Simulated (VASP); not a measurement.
AgBr: relaxation of cell and atoms with b88 exchange, pbe correlation

The system is AgBr.

```
CELL_PARAMETERS angstrom
0.00000 2.87015 2.87015
2.87015 0.00000 2.87015
2.87015 2.87015 0.00000
ATOMIC_POSITIONS crystal
Ag 0.00000 0.00000 0.00000
Br 0.50000 0.50000 0.50000
```

* Program: VASP 6.6.1
* Task: relaxation of cell and atoms
* Functional: b88 exchange, pbe correlation
* Potentials or basis: VASP PAW PBE potentials, release 64 (Ag, Br)
* Cutoff: 500 eV
* k mesh: 8 × 8 × 8
* Occupations: fermi-dirac, width 0.05 eV
* Spin: no spin polarisation
* Dipole correction: no
* Further INCAR settings: ALGO = Normal; EDIFF = 1e-07; IBRION = 2; EDIFFG = -0.01; NSW = 60; ISIF = 3

| Quantity | Value |
| --- | --- |
| Relaxed volume | 24.79 Å³/atom |
| Relaxed cell | a = 4.123 Å, b = 4.123 Å, c = 4.123 Å, α = 60.00°, β = 60.00°, γ = 60.00° |
| Space group after relaxing (to 0.1 Å) | Fm-3m (No. 225) |
| Energy gained by relaxing | 7.1 meV/atom |
| Ionic steps | 3 |
| Pressure after relaxing | 0.0 GPa |
| Band gap on the k mesh | 0.69 eV (least direct gap 2.45 eV) |

The path:
| step | energy change (eV) | largest force (eV/Å) | pressure (GPa) | volume (Å³) |
| --- | --- | --- | --- | --- |
| 1 | 0.0000 | 0.0000 | 2.08 | 47.29 |
| 2 | -0.0141 | 0.0000 | 0.12 | 49.42 |
| 3 | -0.0141 | 0.0000 | 0.00 | 49.58 |

Final structure:
```
Ag Br
1.0
     0.00000    2.91574    2.91574
     2.91574    0.00000    2.91574
     2.91574    2.91574    0.00000
Ag Br
1 1
Direct
  0.00000 0.00000 0.00000
  0.50000 0.50000 0.50000
```

Levels at points of the mesh, in eV from the valence-band top:
| k point | band 6 | band 7 | band 8 | band 9 | band 10 | band 11 | band 12 | band 13 |
| --- | --- | --- | --- | --- | --- | --- | --- | --- |
| (0.00, 0.00, 0.00) | -2.60 | -1.76 | -1.76 | -1.76 | 0.69 | 9.94 | 9.94 | 9.94 |
| (0.50, 0.00, 0.00) | -2.33 | -2.01 | 0.00 | 0.00 | 3.88 | 6.31 | 6.87 | 6.87 |
| (0.50, 0.50, 0.00) | -2.46 | -2.24 | -2.24 | -2.17 | 1.70 | 7.16 | 8.89 | 10.83 |

Wall time 35 s on 1 thread of AMD EPYC 7R43 64-Core Processor (Zen 3) (shared host), peak memory 0.15 GiB.

Caveat: semilocal functionals underestimate gaps, and a narrow one can read as zero; the PAW data sets were made with another functional, which shifts forces and pressure a little. A k mesh can miss the band edges.
